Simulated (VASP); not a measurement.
Input of a VASP 6.6.1 run:

INCAR

```
SYSTEM = SbAs
  ALGO = Normal
  DIPOL = 0.5 0.5 0.346
  EDIFF = 1E-6
  ENCUT = 400
  GGA = PS
  GGA_COMPAT = .False.
  IDIPOL = 3
  ISIF = 2
  ISMEAR = 0
  LASPH = .True.
  LCHARG = .False.
  LDIPOL = .True.
  LREAL = .False.
  LWAVE = .False.
  NBANDS = 12
  NELM = 120
  NELMDL = -8
  PREC = Accurate
  SIGMA = 0.01
```

The input KPOINTS:

```
k-points
0
Gamma
  6 6 1
  0 0 0
```

POSCAR

```
SbAs
1.0
    3.8384354829      0.0000000000      0.0000000000
   -1.9192177414      3.3241826390      0.0000000000
    0.0000000000      0.0000000000     26.6225873840
As Sb
1 1
Direct
    0.3333333333      0.6666666667      0.3178561302
    0.6666666667      0.3333333333      0.3737105243
```

Potentials or basis: VASP PAW PBE potentials, release 64 (As, Sb).

Launch:

```bash
$ cat potpaw_PBE.64/As/POTCAR potpaw_PBE.64/Sb/POTCAR > POTCAR
$ mpirun -np 1 vasp_std > vasp.out
```

Task: Predict the band gap on the k mesh.

Result: 1.50 eV (least direct gap 1.74 eV).

Task: Predict the largest force.

Result: 0.167 eV/Å.

Forces in eV/Å, atoms in the order of the input:
```
As   0.000  0.000 -0.167
Sb   0.000  0.000  0.167
```

Caveat: the PAW data sets were made with another functional, which shifts forces and pressure a little; spin-orbit coupling is left out, which moves the levels of the heavy elements.

The PBEsol single point behind this (2 atoms in its input) needed 48 s of wall time on one MPI rank of Intel Xeon 8481C. The host was shared with other jobs, which can slow a run.
